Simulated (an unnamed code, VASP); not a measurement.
## Nb8N in VASP and in the unnamed code

```
Nb N
1.0
     7.38587    0.00000    0.00000
    -3.69293    6.39635    0.00000
     0.00000    0.00000    3.20710
Nb N
8 1
Direct
  0.63694 0.00000 0.50000
  0.36306 0.36306 0.50000
  0.00000 0.63694 0.50000
  0.33333 0.66667 0.00000
  0.66667 0.33333 0.00000
  0.23333 0.00000 0.00000
  0.76667 0.76667 0.00000
  0.00000 0.23333 0.00000
  0.00000 0.00000 0.50000
```

Change from the starting cell: species swapped into the Lu8Te type (P-62m, No. 189).

Alike in both runs: functional PBE; k mesh 3 × 3 × 6; occupations gaussian, width 0.1 eV; no spin polarisation.

The unnamed code relaxed the structure, and its values are those at the end. VASP's run is a single point on that final structure, the one shown.

```csv
,VASP,unnamed code
version,VASP 6.6.1,unnamed code
potentials or method,"VASP PAW PBE potentials, release 64 (Nb_sv, N)","scalar-relativistic, plane waves, PAW"
plane-wave cutoff (eV),520,420
valence electrons in the cell,109,109
```

VASP gave:

| Quantity | Value |
| --- | --- |
| gap on the k mesh at the Fermi level (eV) | none |
| pressure (GPa) | -0.4 |
| rms of the force components (eV/Å) | 0.010 |

**Question.** Which values does the unnamed code return?

**Answer.** gap on the k mesh at the Fermi level (eV): none; pressure (GPa): -0.1; rms of the force components (eV/Å): 0.010.

A gap of «none» marks a metal or a gap that the smearing closes.

How long it took:

|  | VASP | unnamed code |
| --- | --- | --- |
| wall time | not given | 123 s |
| run on | 1 core | 1 thread |
| processor | Intel Xeon Platinum 8375C (Ice Lake) | Intel Xeon at 2.5 GHz (Skylake/Cascade Lake) |
| launch command | `mpirun -np 1 vasp_std > vasp.out` | `dft run input.yaml --threads 1 --pin off --max-ram 2560MiB --backend cpu --events-out ev --progress --plain --runs-dir out` |

Each time is that of a single run on a host shared with other jobs, which can slow it. The unnamed code's time covers its whole relaxation, of 6 steps. The unnamed code was a development build.
